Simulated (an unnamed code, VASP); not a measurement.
# MoH3: VASP beside the unnamed code

```xyz
4
Lattice="3.6686 0.0000 0.0000 0.0000 3.6686 0.0000 0.0000 0.0000 3.6686" Properties=species:S:1:pos:R:3 pbc="T T T"
H     1.8343    0.0000    0.0000
H     0.0000    1.8343    0.0000
H     0.0000    0.0000    1.8343
Mo    0.0000    0.0000    0.0000
```

Change from the starting cell: species swapped into the TaF3 type (Pm-3m, No. 221).

Alike in both runs: functional PBE; k mesh 10 × 10 × 10; occupations gaussian, width 0.01 eV; collinear spin.

The unnamed code relaxed the structure, and its values are those at the end. VASP's run is a single point on that final structure, the one shown.

|  | VASP | unnamed code |
| --- | --- | --- |
| version | VASP 6.6.1 | unnamed code |
| potentials or method | VASP PAW PBE potentials, release 64 (H, Mo_sv) | scalar-relativistic, plane waves, PAW |
| plane-wave cutoff (eV) | 520 | 420 |
| valence electrons in the cell | 17 | 17 |

```tsv
	VASP	unnamed code	unnamed code less VASP
gap on the k mesh at the Fermi level (eV)	0.13	0.14	+0.003
least direct gap on the mesh (eV)	0.74	0.74	+0.002
pressure (GPa)	0.0	0.0	+0.03
net moment per atom (μB)	0.75	0.75	0.000
size of the moment on the site where the two differ most (μB)	2.56	1.28	-1.274
```

Site moments also hang on the region over which each program counts them.

Time and hardware:

- unnamed code: 16 s of wall time on 1 thread of an Intel Xeon at 2.7 GHz, started by `dft run input.yaml --threads 1 --pin off --max-ram 2560MiB --backend cpu --events-out ev --progress --plain --runs-dir out`.

Each time is that of a single run on a host shared with other jobs, which can slow it. The unnamed code's time covers its whole relaxation, of 2 steps. The unnamed code was a development build.
